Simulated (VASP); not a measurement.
Crystal: SnO.

```xyz
4
Lattice="3.8390 0.0000 0.0000 0.0000 3.8390 0.0000 0.0000 0.0000 4.9193" Properties=species:S:1:pos:R:3 pbc="T T T"
Sn    1.9195    0.0000    3.7614
Sn    0.0000    1.9195    1.1579
O     0.0000    0.0000    0.0000
O     1.9195    1.9195    0.0000
```

Base run:

| Property | Result |
| --- | --- |
| Program | VASP 6.6.1 |
| Functional | r2SCAN |
| Dispersion | rVV10 |
| Potentials or basis | VASP PAW PBE potentials, release 64 (Sn_d, O_h) |
| Cutoff | 1480 eV |
| k mesh | 7 × 7 × 6 |
| Occupations | fermi-dirac, width 0.05 eV |
| Spin | no spin polarisation |

Its results: band gap on the k mesh 0.55 eV (least direct gap 2.33 eV); pressure -2.8 GPa; largest force 0.255 eV/Å.

Problem. The run is repeated on the same cell with these changes: functional from r2SCAN to PBEsol; dispersion from rVV10 to D4; cutoff from 1480 eV to 1340 eV. What comes out?

Solution. Band gap on the k mesh 0.43 eV (least direct gap 1.96 eV); pressure -3.4 GPa; largest force 0.112 eV/Å.

Several settings changed at once.

Caveats: semilocal functionals underestimate gaps, and a narrow one can read as zero; the PAW data sets were made with another functional, which shifts forces and pressure a little; spin-orbit coupling is left out, which moves the levels of the heavy elements; the cell stands under tension (at least some runs).

A k mesh can miss the band edges.

Run times: of two timed runs behind this (inputs of 4 atoms), the shorter took 3.8 min of wall time and the longer 11 min, on one MPI rank of Intel Xeon 6975P-C (Granite Rapids) or Intel Xeon Platinum 8488C (Sapphire Rapids). Of these: PBEsol+D4 single point, 3.8 min. Launch command: `mpirun -np 1 vasp_std > vasp.out`. The hosts were shared with other jobs, which can slow a run.
